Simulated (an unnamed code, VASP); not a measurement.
## I: VASP beside the unnamed code

Contents of INCAR:

```
ALGO = Normal
EDIFF = 1E-6
ENCUT = 520
GGA = PE
ISIF = 2
ISMEAR = -1
LASPH = T
LCHARG = F
LREAL = F
LWAVE = F
NBANDS = 14
NELM = 80
PREC = Accurate
SIGMA = 0.1
```

Contents of KPOINTS:

```
k-points
0
Gamma
  12 12 12
```

The input POSCAR:

```
I
1.0
   -2.8735847323      2.8735847323      1.4510676878
    2.8735847323     -2.8735847323      1.4510676878
    2.8735847323      2.8735847323     -1.4510676878
I
2
Direct
   -0.3750000000     -0.1250000000     -0.2500000000
    0.3750000000      0.1250000000      0.2500000000
```

Input for the unnamed code:

```yaml
crystal:
  lattice:
    - [-2.8735847323, 2.8735847323, 1.4510676878]
    - [2.8735847323, -2.8735847323, 1.4510676878]
    - [2.8735847323, 2.8735847323, -1.4510676878]
  atoms:
    - { symbol: I, position: [-0.375, -0.125, -0.25] }
    - { symbol: I, position: [0.375, 0.125, 0.25] }
kpoints:
  mp_grid: { grid: [12, 12, 12] }
scf:
  occupations: { method: fermi_dirac, width: 0.1 }
hamiltonian:
  xc: pbe
  pseudopotentials: { kind: all_electron, lapw: { basis_error: 0.001 } }
output:
  forces: true
  stress: true
  eigenvalues: true
  populations: true
```

Change from the starting cell: volume scaled by 0.55, LAPW.

Alike in both runs: task single point; functional PBE; k mesh 12 × 12 × 12; occupations fermi-dirac, width 0.1 eV; no spin polarisation.

```csv
,VASP,unnamed code
version,VASP 6.6.1,unnamed code
potentials or method,"VASP PAW PBE potentials, release 64 (I), cutoff 520 eV","all-electron LAPW, scalar-relativistic"
```

```csv
,VASP,unnamed code,unnamed code less VASP
pressure (GPa),38.8,38.9,+0.13
"traceless stress, the component that is largest in VASP (GPa)",-0.28,-0.24,+0.048
```

Both programs put the cell under a high pressure, so it lies far from rest at this level. The unnamed code ran all-electron here, and VASP with PAW potentials.

Spin-orbit coupling is off throughout.

How long it took:

|  | VASP | unnamed code |
| --- | --- | --- |
| wall time | not given | 44 s |
| run on | 1 core | 1 thread |
| processor | Intel Xeon Platinum 8259CL (Skylake/Cascade Lake) | Arm Neoverse V1 |
| launch command | `mpirun -np 1 vasp_std > vasp.out` | `dft run input.yaml --threads 1 --pin off --max-ram 2048MiB --backend cpu --events-out ev --progress --plain --runs-dir out` |

Each run was timed once on a host shared with other jobs, which can slow it. A run may also have computed things that aren't shown. The unnamed code was a development build.
